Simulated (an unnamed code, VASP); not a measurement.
One calculation of Nb2C, two programs

```
CELL_PARAMETERS angstrom
5.79254 0.00000 0.00000
0.00000 5.79254 0.00000
0.00000 0.00000 3.20210
ATOMIC_POSITIONS crystal
Nb 0.25000 0.75000 0.00000
Nb 0.75000 0.25000 0.00000
Nb 0.75000 0.75000 0.00000
Nb 0.25000 0.25000 0.00000
C 0.50000 0.00000 0.96847
C 0.00000 0.50000 0.03153
```

Alike in both runs: task single point; functional PBE; k mesh 4 × 4 × 6; occupations gaussian, width 0.1 eV; no spin polarisation.

```csv
,VASP,unnamed code
version,VASP 6.6.1,unnamed code
potentials or method,"VASP PAW PBE potentials, release 64 (Nb_sv, C), cutoff 520 eV","scalar-relativistic, plane waves, PAW"
valence electrons in the cell,60,60
```

```tsv
	VASP	unnamed code	unnamed code less VASP
gap on the k mesh at the Fermi level (eV)	none	none	-
pressure (GPa)	5.4	5.7	+0.31
traceless stress, the component that is largest in VASP (GPa)	-19.78	-19.90	-0.113
rms of the force components (eV/Å)	0.060	0.061	+0.0011
```

Atom by atom the forces differ by 0.001 eV/Å (rms over components). A gap of «none» marks a metal or a gap that the smearing closes. With one functional, cell and mesh, what is left measures potentials, basis and numerics.

Run times:

|  | VASP | unnamed code |
| --- | --- | --- |
| wall time | not given | 4.4 s |
| run on | 1 core | 1 thread |
| processor | Intel Xeon 6975P-C (Granite Rapids) | Arm Neoverse V2 |
| launch command | `mpirun -np 1 vasp_std > vasp.out` | `dft run input.yaml --threads 1 --pin off --max-ram 2560MiB --backend cpu --events-out ev --progress --plain --runs-dir out` |

Each time is that of a single run on a host shared with other jobs, which can slow it. A time includes anything else that the run computed. The unnamed code was a development build. These times show the scale of the cost.
